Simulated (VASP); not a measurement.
# GaSi16 (a cell with a defect) in VASP: single point with LDA

Aim: the single point of GaSi16 (a cell with a defect) with LDA.

Program: VASP 6.6.1. These are calculated values, not measurements. Logs are shortened: lines on timing, memory, paths and dates and some standing lists are left out, and cuts for length are marked.

## Step 1: The cell of the first run

The cell holds a defect, 17 atoms: a = 7.679 Å, b = 7.679 Å, c = 7.679 Å, α = 60.00°, β = 60.00°, γ = 60.00°.

## Step 2: Single point, LDA, collinear spin, zero start

The input, INCAR:

```
SYSTEM = GaSi16
  PREC = Accurate
  ENCUT = 520
  EDIFF = 1E-6
  ISMEAR = -1
  SIGMA = 0.05
  LREAL = Auto
  LASPH = .TRUE.
  NELM = 150
  ALGO = Normal
  ISIF = 2
  LWAVE = .FALSE.
  LCHARG = .FALSE.
  ISPIN = 2
  MAGMOM = 0 0 0 0 0 0 0 0 0 0 0 0 0 0 0 0 0
  LORBIT = 11
  NBANDS = 56
```

The input, KPOINTS:

```
Automatic mesh
0
G
  2 2 2
  0 0 0
```

The input, POSCAR:

```
GaSi16
1.0
    0.0000000000      5.4300000000      5.4300000000
    5.4300000000      0.0000000000      5.4300000000
    5.4300000000      5.4300000000      0.0000000000
Si Ga
16 1
Direct
   -0.0001653775     -0.0002274401      0.0000075506
    0.1206402394      0.1206529466      0.1206041436
   -0.0028278085     -0.0028226519      0.5028232044
    0.1208061694      0.1208177716      0.6376822284
   -0.0027892265      0.5027919890     -0.0028039595
    0.1209069061      0.6374205341      0.1208739411
   -0.0027256906      0.5027453959      0.5027509208
    0.1283536832      0.6238676796      0.6238794659
    0.5028000921     -0.0027940147     -0.0028140884
    0.6374895028      0.1208920810      0.1208473297
    0.5027537753     -0.0027305709      0.5027576427
    0.6238641805      0.1283706262      0.6238726519
    0.5027272560      0.5027257827     -0.0027114180
    0.6238892265      0.6238862799      0.1283065378
    0.5000390424      0.5000539595      0.4999977901
    0.6239290976      0.6239265193      0.6239381215
    0.2496463168      0.2495162983      1.2500122468
```

Potentials or basis: VASP PAW LDA potentials, release 64 (Si, Ga_d).

Command:

```console
> cat potpaw_LDA.64/Si/POTCAR potpaw_LDA.64/Ga_d/POTCAR > POTCAR
> mpirun -np 1 vasp_std > vasp.out
```

OUTCAR:

```text
SYSTEM = GaSi16
   PREC = Accurate
   ENCUT = 520
   EDIFF = 1E-6
   ISMEAR = -1
   LREAL = Auto
   LASPH = .TRUE.
   NELM = 150
   ISIF = 2
   ISPIN = 2
   LORBIT = 11

 ion  position               nearest neighbor table
   1  1.000  1.000  0.000-   2 2.27   4 2.27  10 2.27   6 2.27
   2  0.121  0.121  0.121-   1 2.27   5 2.40   9 2.40   3 2.40  17 2.43
   3  0.997  0.997  0.503-  12 2.34   8 2.34   4 2.40   2 2.40  17 2.74
   4  0.121  0.121  0.638-   1 2.27   7 2.40  11 2.40   3 2.40  17 2.43
   5  0.997  0.503  0.997-   8 2.34  14 2.34   6 2.40   2 2.40  17 2.74
   6  0.121  0.637  0.121-   1 2.27  13 2.39   7 2.39   5 2.40  17 2.43
   7  0.997  0.503  0.503-   8 2.34  16 2.34   6 2.39   4 2.40  17 2.75
   8  0.128  0.624  0.624-  15 2.33   3 2.34   5 2.34   7 2.34
   9  0.503  0.997  0.997-  12 2.34  14 2.34  10 2.40   2 2.40  17 2.74
  10  0.637  0.121  0.121-   1 2.27  13 2.39  11 2.40   9 2.40  17 2.43
  11  0.503  0.997  0.503-  12 2.34  16 2.34  10 2.40   4 2.40  17 2.75
  12  0.624  0.128  0.624-  15 2.33   3 2.34   9 2.34  11 2.34
  13  0.503  0.503  0.997-  14 2.34  16 2.34   6 2.39  10 2.39  17 2.75
  14  0.624  0.624  0.128-  15 2.33   9 2.34   5 2.34  13 2.34
  15  0.500  0.500  0.500-  12 2.33   8 2.33  14 2.33  16 2.33
  16  0.624  0.624  0.624-  15 2.33  11 2.34   7 2.34  13 2.34
  17  0.250  0.250  0.250-   2 2.43   4 2.43  10 2.43   6 2.43   3 2.74   9 2.74   5 2.74  11 2.75
                             7 2.75  13 2.75

  LATTYP: Found a face centered cubic cell.
 ALAT       =    10.8600000000

  Lattice vectors:

 A1 = (   0.0000000000,   5.4300000000,   5.4300000000)
 A2 = (   5.4300000000,   0.0000000000,   5.4300000000)
 A3 = (   5.4300000000,   5.4300000000,   0.0000000000)

Analysis of symmetry for initial positions (statically):
=====================================================================
 Subroutine PRICEL returns:
 Original cell was already a primitive cell.

 Routine SETGRP: Setting up the symmetry group for a
 face centered cubic supercell.

 Subroutine GETGRP returns: Found  1 space group operations
 (whereof  1 operations were pure point group operations)
 out of a pool of 48 trial point group operations.

The static configuration has the point symmetry C_1 .

Analysis of symmetry for dynamics (positions and initial velocities):
=====================================================================
 Subroutine PRICEL returns:
 Original cell was already a primitive cell.

 Routine SETGRP: Setting up the symmetry group for a
 face centered cubic supercell.

 Subroutine GETGRP returns: Found  1 space group operations
 (whereof  1 operations were pure point group operations)
 out of a pool of 48 trial point group operations.

The dynamic configuration has the point symmetry C_1 .

Analysis of structural, dynamic, and magnetic symmetry:
=====================================================================
 Subroutine PRICEL returns:
 Original cell was already a primitive cell.

 Routine SETGRP: Setting up the symmetry group for a
 face centered cubic supercell.

 Subroutine GETGRP returns: Found  1 space group operations
 (whereof  1 operations were pure point group operations)
 out of a pool of 48 trial point group operations.

The overall configuration has the point symmetry C_1 .

 Subroutine INISYM returns: Found  1 space group operations
 (whereof  1 operations are pure point group operations),
 and found     1 'primitive' translations

----------------------------------------------------------------------------------------

                                     Primitive cell

  volume of cell :     320.2060

  direct lattice vectors                    reciprocal lattice vectors
     0.000000000  5.430000000  5.430000000    -0.092081031  0.092081031  0.092081031
     5.430000000  0.000000000  5.430000000     0.092081031 -0.092081031  0.092081031
     5.430000000  5.430000000  0.000000000     0.092081031  0.092081031 -0.092081031

  length of vectors
     7.679179644  7.679179644  7.679179644     0.159489025  0.159489025  0.159489025

  position of ions in fractional coordinates (direct lattice)
     0.999834623  0.999772560  0.000007551
[... 76 lines left out ...]
   dimension x,y,z NGX =    60 NGY =   60 NGZ =   60
   dimension x,y,z NGXF=   120 NGYF=  120 NGZF=  120
   ions per type =              16   1
   NGX,Y,Z   is equivalent  to a cutoff of  12.99, 12.99, 12.99 a.u.
   NGXF,Y,Z  is equivalent  to a cutoff of  25.98, 25.98, 25.98 a.u.
 SYSTEM =  GaSi16
   PREC   = accura    normal or accurate (medium, high low for compatibility)
   ISTART =      0    job   : 0-new  1-cont  2-samecut
   ICHARG =      2    charge: 1-file 2-atom 10-const
   ISPIN  =      2    spin polarized calculation?
   LNONCOLLINEAR =      F non collinear calculations
   LSORBIT =      F    spin-orbit coupling
   LASPH  =      T    aspherical Exc in radial PAW
   ENCUT  =  520.0 eV  38.22 Ry    6.18 a.u.  14.28 14.28 14.28*2*pi/ulx,y,z
   NELM   =    150;   NELMIN=  2; NELMDL= -5     # of ELM steps
   EDIFF  = 0.1E-05   stopping-criterion for ELM
   LREAL  =      T    real-space projection
   EDIFFG = 0.1E-04   stopping-criterion for IOM
   NSW    =      0    number of steps for IOM
   IBRION =     -1    ionic relax: 0-MD 1-quasi-New 2-CG
   NFREE  =      0    steps in history (QN), initial steepest desc. (CG)
   ISIF   =      2    stress and relaxation
   ISYM   =      2    0-nonsym 1-usesym 2-fastsym
   POTIM  = 0.5000    time-step for ionic-motion
   TEBEG  =    0.0;   TEEND  =   0.0 temperature during run
   PSTRESS=    0.0 pullay stress
   NELECT =      77.0000    total number of electrons
   NUPDOWN=      -1.0000    fix difference up-down
   EMIN   =  10.00;   EMAX   =-10.00  energy-range for DOS
   EFERMI =   0.00;   METHOD = LEGACY
   ISMEAR =    -1;   SIGMA  =   0.05  broadening in eV -4-tet -1-fermi 0-gaus
   EFERMI_NEDOS =   21; number of points for ismear=-14 and -15
   IALGO  =     38    algorithm
   IMIX   =      4    mixing-type and parameters
     AMIX     =   0.40;   BMIX     =  1.00
     AMIX_MAG =   1.60;   BMIX_MAG =  1.00
  volume/ion in A,a.u.               =      18.84       127.11
  Fermi-wavevector in a.u.,A,eV,Ry     =   1.018033  1.923804 14.100962  1.036391
  Thomas-Fermi vector in A             =   2.151468
   LORBIT       =     11    0 simple, 1 ext, 2 COOP (PROOUT), +10 PAW based schemes
   GGA     = CA    functional components
   LHFCALC =     F    Hartree Fock is set to
   AEXX    =    0.0000 exact exchange contribution
   IVDW    =     0    specifies the selected vdW correction
   LEPSILON=     F    determine dielectric tensor
   LRPA    =     F    only Hartree local field effects (RPA)
 spin polarized calculation
  energy-cutoff  :      520.00
  volume of cell :      320.21
 maximum number of plane-waves:      8646
 NGX is ok and might be reduce to    60

 number of electron      76.9999990 magnetization      -0.0000126

 number of electron      76.9999990 magnetization       0.0000094

 Free energy of the ion-electron system (eV)
  ---------------------------------------------------
  ext. energy  EPLUGINS =         0.00000000
  ---------------------------------------------------
  free energy    TOTEN  =       -95.45793548 eV

  energy without entropy =      -95.42037707  energy(sigma->0) =      -95.43915627

 E-fermi :   6.7235     XC(G=0):  -9.9172

 val. band max:        6.5806107863   @ k =   0.0000   0.0000   0.0000
 cond. band min:       6.7341169095   @ k =   0.0000   0.0000   0.0000
 fundamental gap:      0.1535061232
 Fermi energy:         6.7234918375

 spin component 1

 k-point     1 :       0.0000    0.0000    0.0000
  band No.  band energies     occupation
      1      -8.8980      1.00000
      2      -8.8975      1.00000
      3      -8.8972      1.00000
      4      -8.8765      1.00000
      5      -8.8765      1.00000
      6      -6.2259      1.00000
[... 413 lines left out ...]
     49      10.1744      0.00000
     50      10.3523      0.00000
 Fermi energy:         6.7234918375

 spin component 2

 k-point     1 :       0.0000    0.0000    0.0000
  band No.  band energies     occupation
      1      -8.8980      1.00000
      2      -8.8974      1.00000
      3      -8.8972      1.00000
      4      -8.8765      1.00000
      5      -8.8765      1.00000
      6      -6.2259      1.00000
[... 413 lines left out ...]
     49      10.1744      0.00000
     50      10.3523      0.00000
 [bands above 50 left out]

------------------------ aborting loop because EDIFF is reached ----------------------------------------

  FORCE on cell =-STRESS in cart. coord.  units (eV):
  Direction    XX          YY          ZZ          XY          YZ          ZX
  --------------------------------------------------------------------------------------
  -------------------------------------------------------------------------------------
  Total        4.9132561      4.9139815      4.9142878      0.0210143      0.0121134      0.0086951
  in kB       24.5838843     24.5875139     24.5890465      0.1051466      0.0606102      0.0435068
  external PRESSURE =      24.5868149 kB  Pullay stress =       0.0000000 kB

 VOLUME and BASIS-vectors are now :
 -----------------------------------------------------------------------------
  energy-cutoff  :      520.00
  volume of cell :      320.21
      direct lattice vectors                 reciprocal lattice vectors
     0.000000000  5.430000000  5.430000000    -0.092081031  0.092081031  0.092081031
     5.430000000  0.000000000  5.430000000     0.092081031 -0.092081031  0.092081031
     5.430000000  5.430000000  0.000000000     0.092081031  0.092081031 -0.092081031

 POSITION                                       TOTAL-FORCE (eV/Angst)
 -----------------------------------------------------------------------------------
      5.42881      5.42914     10.85787         0.000712      0.000676      0.001020
      1.31003      1.30996      1.31022         0.007523      0.007712      0.006215
      8.14500      8.14497     10.82932        -0.001286     -0.001274      0.004631
      4.11866      4.11859      1.31202        -0.011483     -0.011081      0.006961
      8.14494     10.82963      8.14502        -0.002729      0.003044     -0.002128
      4.11754      1.31287      4.11772        -0.010226      0.007686     -0.011714
[... 9 lines left out ...]
      6.77590      6.77592      6.77586        -0.013884     -0.013991     -0.013807
      2.71244      2.71315      2.71045         0.005498      0.004275      0.009490
 -----------------------------------------------------------------------------------
    total drift:                               -0.003326     -0.002465     -0.000306

  FREE ENERGIE OF THE ION-ELECTRON SYSTEM (eV)
  ---------------------------------------------------
  free  energy   TOTEN  =       -95.4579354766 eV

  energy  without entropy=      -95.4203770693  energy(sigma->0) =      -95.43915627

 total charge

# of ion       s       p       d       tot
------------------------------------------
    1        0.764   1.006   0.000   1.770
    2        0.763   0.948   0.000   1.712
    3        0.753   0.935   0.000   1.689
    4        0.763   0.949   0.000   1.712
    5        0.753   0.936   0.000   1.689
    6        0.763   0.949   0.000   1.712
[... 9 lines left out ...]
   16        0.752   0.960   0.000   1.713
   17        1.099   0.734  10.058  11.891
--------------------------------------------------
tot         13.187  15.963  10.058  39.208

 magnetization (x)

# of ion       s       p       d       tot
------------------------------------------
    1       -0.000   0.000   0.000  -0.000
    2       -0.000  -0.000   0.000  -0.000
    3       -0.000  -0.000   0.000  -0.000
    4       -0.000   0.000   0.000   0.000
    5       -0.000   0.000   0.000  -0.000
    6        0.000   0.000   0.000   0.000
[... 9 lines left out ...]
   16       -0.000  -0.000   0.000  -0.000
   17        0.000  -0.000   0.000  -0.000
--------------------------------------------------
tot         -0.000  -0.000   0.000  -0.000
```

Wall time 6 min (1 thread of AMD EPYC 9R14 (Zen 4), shared host); peak memory 0.46 GiB.

Results:

```
Free energy                                           : -95.4579 eV
Pressure                                              : 2.5 GPa
Largest force                                         : 0.025 eV/Å
Net moment                                            : 0.00 μB per cell
Valence electrons inside the program's atomic spheres : Si 1.77, 1.71, 1.69, 1.72 (each value once); Ga 11.89
```

Forces in eV/Å, atoms in the order of the input:
```
Si   0.001  0.001  0.001
Si   0.008  0.008  0.006
Si  -0.001 -0.001  0.005
Si  -0.011 -0.011  0.007
Si  -0.003  0.003 -0.002
Si  -0.010  0.008 -0.012
Si  -0.002  0.002  0.000
Si  -0.014  0.014  0.014
Si   0.004 -0.002 -0.002
Si   0.008 -0.010 -0.012
Si   0.002 -0.002  0.000
Si   0.015 -0.014  0.015
Si   0.000  0.001 -0.001
Si   0.014  0.015 -0.014
Si   0.000  0.000  0.000
Si  -0.014 -0.014 -0.014
Ga   0.005  0.004  0.009
```

Caveat: the k points lie up to 0.50 Å⁻¹ apart; no moment was typed at the start, so none could form.
